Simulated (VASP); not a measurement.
# BP (F-43m) in VASP: notebook, part 2 of 2

VASP 6.6.1. Earlier steps stand in the parts before.

### 3 Single point, PBE-based screened hybrid with 15 % exact exchange

The input, POSCAR:

```
BP
1.0
    0.0000000000      2.2683155501      2.2683155501
    2.2683155501      0.0000000000      2.2683155501
    2.2683155501      2.2683155501      0.0000000000
B P
1 1
Direct
    0.0000000000      0.0000000000      0.0000000000
    0.2500000000      0.2500000000      0.2500000000
```

The input, INCAR.step1:

```
SYSTEM = BP
ALGO = Normal ; EDIFF = 1E-5
ENCUT = 420 ; GGA = PE
GGA_COMPAT = .False. ; ISIF = 2
ISMEAR = 0 ; LASPH = .True.
LCHARG = .False. ; LREAL = .False.
LWAVE = .True. ; NBANDS = 11
NELM = 120 ; PREC = Accurate
SIGMA = 0.01
```

The input, INCAR.step2:

```
SYSTEM = BP
AEXX = 0.15 ; ALGO = Normal
EDIFF = 1E-6 ; ENCUT = 420
GGA = PE ; GGA_COMPAT = .False.
HFSCREEN = 0.1 ; ISIF = 2
ISMEAR = 0 ; ISTART = 1
LASPH = .True. ; LCHARG = .False.
LHFCALC = .True. ; LREAL = .False.
LWAVE = .False. ; NBANDS = 11
NELM = 120 ; PREC = Accurate
PRECFOCK = Normal ; SIGMA = 0.01
```

The input, KPOINTS:

```
k-points
0
Gamma
  4 4 4
  0 0 0
```

Potentials or basis: VASP PAW PBE potentials, release 64 (B, P).

Command:

```
cat potpaw_PBE.64/B/POTCAR potpaw_PBE.64/P/POTCAR > POTCAR
cp INCAR.step1 INCAR
mpirun -np 1 vasp_std > vasp.out
cp INCAR.step2 INCAR
mpirun -np 1 vasp_std > vasp.out
```

OUTCAR:

```text
SYSTEM = BP
   AEXX = 0.15
   EDIFF = 1E-6
   ENCUT = 420
   GGA = PE
   HFSCREEN = 0.1
   ISIF = 2
   ISMEAR = 0
   ISTART = 1
   LASPH = .True.
   LHFCALC = .True.
   LREAL = .False.
   NELM = 120
   PREC = Accurate
   PRECFOCK = Normal

 ion  position               nearest neighbor table
   1  0.000  0.000  0.000-   2 1.96   2 1.96   2 1.96   2 1.96
   2  0.250  0.250  0.250-   1 1.96   1 1.96   1 1.96   1 1.96

  LATTYP: Found a face centered cubic cell.
 ALAT       =     4.5366311002

  Lattice vectors:

 A1 = (   0.0000000000,   2.2683155501,   2.2683155501)
 A2 = (   2.2683155501,   0.0000000000,   2.2683155501)
 A3 = (   2.2683155501,   2.2683155501,   0.0000000000)

Analysis of symmetry for initial positions (statically):
=====================================================================
 Subroutine PRICEL returns:
 Original cell was already a primitive cell.

 Routine SETGRP: Setting up the symmetry group for a
 face centered cubic supercell.

 Subroutine GETGRP returns: Found 24 space group operations
 (whereof 24 operations were pure point group operations)
 out of a pool of 48 trial point group operations.

The static configuration has the point symmetry T_d .

Analysis of symmetry for dynamics (positions and initial velocities):
=====================================================================
 Subroutine PRICEL returns:
 Original cell was already a primitive cell.

 Routine SETGRP: Setting up the symmetry group for a
 face centered cubic supercell.

 Subroutine GETGRP returns: Found 24 space group operations
 (whereof 24 operations were pure point group operations)
 out of a pool of 48 trial point group operations.

The dynamic configuration has the point symmetry T_d .

 Subroutine INISYM returns: Found 24 space group operations
 (whereof 24 operations are pure point group operations),
 and found     1 'primitive' translations

----------------------------------------------------------------------------------------
[... 111 lines left out ...]
   ENCUTFOCK=  -1.0 apply spherical cutoff to Coloumb kernel
   IVDW    =     0    specifies the selected vdW correction
   LEPSILON=     F    determine dielectric tensor
   LRPA    =     F    only Hartree local field effects (RPA)
 non-spin polarized calculation
 Gauss-broadening in eV      SIGMA  =   0.01
  energy-cutoff  :      420.00
  volume of cell :       23.34
 maximum number of plane-waves:       465
 NGX is ok and might be reduce to    24

 number of electron       8.0000000 magnetization

 Free energy of the ion-electron system (eV)
  ---------------------------------------------------
  ext. energy  EPLUGINS =         0.00000000
  ---------------------------------------------------
  free energy    TOTEN  =       -14.21172846 eV

  energy without entropy =      -14.21172846  energy(sigma->0) =      -14.21172846

 E-fermi :   7.1775     XC(G=0):  -9.6429

 val. band max:        7.0933109612   @ k =   0.0000   0.0000   0.0000
 cond. band min:       9.0857069495   @ k =   0.5000   0.5000   0.0000
 fundamental gap:      1.9923959884
 Fermi energy:         7.1775402073

 k-point     1 :       0.0000    0.0000    0.0000
  band No.  band energies     occupation
      1      -9.3766      2.00000
      2       7.0933      2.00000
      3       7.0933      2.00000
      4       7.0933      2.00000
      5      11.2823      0.00000
      6      11.2823      0.00000
      7      11.2823      0.00000
      8      15.5280      0.00000
      9      19.4894      0.00000
     10      20.2440      0.00000
     11      20.2440      0.00000
[... 85 lines left out ...]
 k-point     8 :      -0.2500    0.5000    0.2500
  band No.  band energies     occupation
      1      -3.8962      2.00000
      2      -1.5473      2.00000
      3       1.0900      2.00000
      4       1.3073      2.00000
      5      13.2587      0.00000
      6      14.6887      0.00000
      7      15.3558      0.00000
      8      15.5524      0.00000
      9      21.1774      0.00000
     10      24.5912      0.00000
     11      24.7467      0.00000

------------------------ aborting loop because EDIFF is reached ----------------------------------------

  FORCE on cell =-STRESS in cart. coord.  units (eV):
  Direction    XX          YY          ZZ          XY          YZ          ZX
  --------------------------------------------------------------------------------------
  -------------------------------------------------------------------------------------
  Total        0.0133964      0.0133964      0.0133964     -0.0000000      0.0000000     -0.0000000
  in kB        0.9195133      0.9195133      0.9195133     -0.0000000      0.0000000     -0.0000000
  external PRESSURE =       0.9195133 kB  Pullay stress =       0.0000000 kB

 VOLUME and BASIS-vectors are now :
 -----------------------------------------------------------------------------
  energy-cutoff  :      420.00
  volume of cell :       23.34
      direct lattice vectors                 reciprocal lattice vectors
     0.000000000  2.268315550  2.268315550    -0.220427885  0.220427885  0.220427885
     2.268315550  0.000000000  2.268315550     0.220427885 -0.220427885  0.220427885
     2.268315550  2.268315550  0.000000000     0.220427885  0.220427885 -0.220427885

 POSITION                                       TOTAL-FORCE (eV/Angst)
 -----------------------------------------------------------------------------------
      0.00000      0.00000      0.00000         0.000000      0.000000      0.000000
      1.13416      1.13416      1.13416        -0.000000     -0.000000     -0.000000
 -----------------------------------------------------------------------------------
    total drift:                               -0.000003     -0.000001     -0.000002

  FREE ENERGIE OF THE ION-ELECTRON SYSTEM (eV)
  ---------------------------------------------------
  free  energy   TOTEN  =       -14.2117284630 eV

  energy  without entropy=      -14.2117284630  energy(sigma->0) =      -14.21172846
```

OSZICAR.step1:

```text
N       E                     dE             d eps       ncg     rms          rms(c)
DAV:   1     0.460755658514E+01    0.46076E+01   -0.32666E+03   176   0.541E+02
DAV:   2    -0.130555061402E+02   -0.17663E+02   -0.16494E+02   238   0.944E+01
DAV:   3    -0.135045235556E+02   -0.44902E+00   -0.44815E+00   215   0.129E+01
DAV:   4    -0.135059866980E+02   -0.14631E-02   -0.14630E-02   199   0.922E-01
DAV:   5    -0.135059945523E+02   -0.78542E-05   -0.78542E-05   220   0.626E-02    0.726E+00
DAV:   6    -0.128637388069E+02    0.64226E+00   -0.14566E+00   191   0.519E+00    0.388E+00
DAV:   7    -0.127659571924E+02    0.97782E-01   -0.23537E-01   225   0.242E+00    0.136E+00
DAV:   8    -0.127574651437E+02    0.84920E-02   -0.29595E-02   202   0.955E-01    0.213E-01
DAV:   9    -0.127578283489E+02   -0.36321E-03   -0.69810E-04   197   0.175E-01    0.156E-01
DAV:  10    -0.127580755754E+02   -0.24723E-03   -0.28675E-04   199   0.107E-01    0.297E-02
DAV:  11    -0.127580898651E+02   -0.14290E-04   -0.18972E-05   217   0.263E-02    0.407E-02
DAV:  12    -0.127580913345E+02   -0.14693E-05   -0.66634E-06   131   0.130E-02
   1 F= -.12758091E+02 E0= -.12758091E+02  d E =-.703607E-17
```

Run time: 57 s. Hardware: 1 thread of AMD EPYC 7R43 (Zen 3), shared host; peak memory 0.19 GiB.

What came out:

| Property | Result |
| --- | --- |
| Free energy | -14.2117 eV |
| Pressure | 0.1 GPa |
| Band gap on the k mesh | 1.99 eV (least direct gap 4.19 eV) |

Levels at points of the mesh, in eV from the valence-band top:
```csv
k point,band 1,band 2,band 3,band 4,band 5,band 6,band 7,band 8,band 9
"(0.00, 0.00, 0.00)",-16.47,0.00,0.00,0.00,4.19,4.19,4.19,8.43,12.40
"(0.50, 0.00, 0.00)",-12.93,-9.64,-1.87,-1.87,4.61,5.54,5.54,11.10,15.81
"(0.50, 0.50, 0.00)",-11.28,-9.19,-4.38,-4.38,1.99,2.33,13.40,13.40,16.54
```

Caveat: the k points lie up to 0.60 Å⁻¹ apart; the PAW data sets were made with another functional, which shifts forces and pressure a little. A k mesh can miss the band edges.
